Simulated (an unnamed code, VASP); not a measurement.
Ta: VASP beside the unnamed code

Contents of INCAR:

```
SYSTEM = Ta
  ALGO = Fast
  EDIFF = 1E-6
  ENCUT = 520
  GGA = PE
  ISIF = 2
  ISMEAR = 0
  LASPH = .TRUE.
  LCHARG = .TRUE.
  LELF = .TRUE.
  LREAL = .FALSE.
  LVHAR = .TRUE.
  LWAVE = .FALSE.
  NBANDS = 30
  NELM = 100
  PREC = Accurate
  SIGMA = 0.15
```

Contents of KPOINTS:

```
k-points
0
G
  17 17 5
  0 0 0
```

POSCAR

```
Ta
1.0
   -1.6512800000      1.6512800000     -1.6512800000
   -1.6512800000     -1.6512800000      1.6512800000
    0.0000000000      7.1556567520      6.0545832480
Ta
4
Direct
   -0.1458625000      0.1458625000      0.8750000000
    0.4791625000      0.5208375000      0.1250000000
   -0.0625125000      0.0625125000      0.3750000000
    0.3958125000      0.6041875000      0.6250000000
```

Input for the unnamed code:

```yaml
crystal:
  lattice:
    - [-1.65128, 1.65128, -1.65128]
    - [-1.65128, -1.65128, 1.65128]
    - [0.0, 7.155656752, 6.054583248]
  atoms:
    - { symbol: Ta, position: [-0.1458625, 0.1458625, 0.875] }
    - { symbol: Ta, position: [0.4791625, 0.5208375, 0.125] }
    - { symbol: Ta, position: [-0.0625125, 0.0625125, 0.375] }
    - { symbol: Ta, position: [0.3958125, 0.6041875, 0.625] }
basis:
  ecutwfc: 420
kpoints:
  mp_grid: { grid: [17, 17, 5] }
hamiltonian:
  xc: pbe
scf:
  occupations: { method: gaussian, width: 0.15 }
output:
  forces: true
  stress: true
  eigenvalues: true
  write_density: true
  write_potential: true
  elf: true
  volumetric_format: npy
```

Alike in both runs: task single point; functional PBE; k mesh 17 × 17 × 5; occupations gaussian, width 0.15 eV; no spin polarisation.

|  | VASP | unnamed code |
| --- | --- | --- |
| version | VASP 6.6.1 | unnamed code |
| potentials or method | VASP PAW PBE potentials, release 64 (Ta_pv) | scalar-relativistic, plane waves, PAW |
| plane-wave cutoff (eV) | 520 | 420 |
| valence electrons in the cell | 44 | 52 |

|  | VASP | unnamed code | unnamed code less VASP |
| --- | --- | --- | --- |
| gap on the k mesh at the Fermi level (eV) | none | none | - |
| pressure (GPa) | 4.6 | 4.5 | -0.13 |
| traceless stress, the component that is largest in VASP (GPa) | 2.60 | 2.61 | +0.009 |
| rms of the force components (eV/Å) | 0.273 | 0.273 | +0.0004 |

Atom by atom the forces differ by 0.000 eV/Å (rms over components). A gap of «none» marks a metal or a gap that the smearing closes. VASP's potentials hold 44 valence electrons a cell and the unnamed code's 52, so a difference there can come from the potentials and not from the codes.

Neither program's run includes spin-orbit coupling.

Time and hardware:

|  | VASP | unnamed code |
| --- | --- | --- |
| wall time | not given | 24 s |
| run on | 1 core | 2 threads |
| processor | Intel Xeon 6975P-C (Granite Rapids) | Intel Xeon Platinum 8259CL (Skylake/Cascade Lake) |
| launch command | `mpirun -np 1 vasp_std > vasp.out` | `dft run input.yaml --threads 2 --pin off --max-ram 5120MiB --backend cpu --events-out ev --progress --plain --runs-dir out` |

Each time is that of a single run on a host shared with other jobs, which can slow it. A time includes anything else that the run computed. The unnamed code was a development build. These times show the scale of the cost.
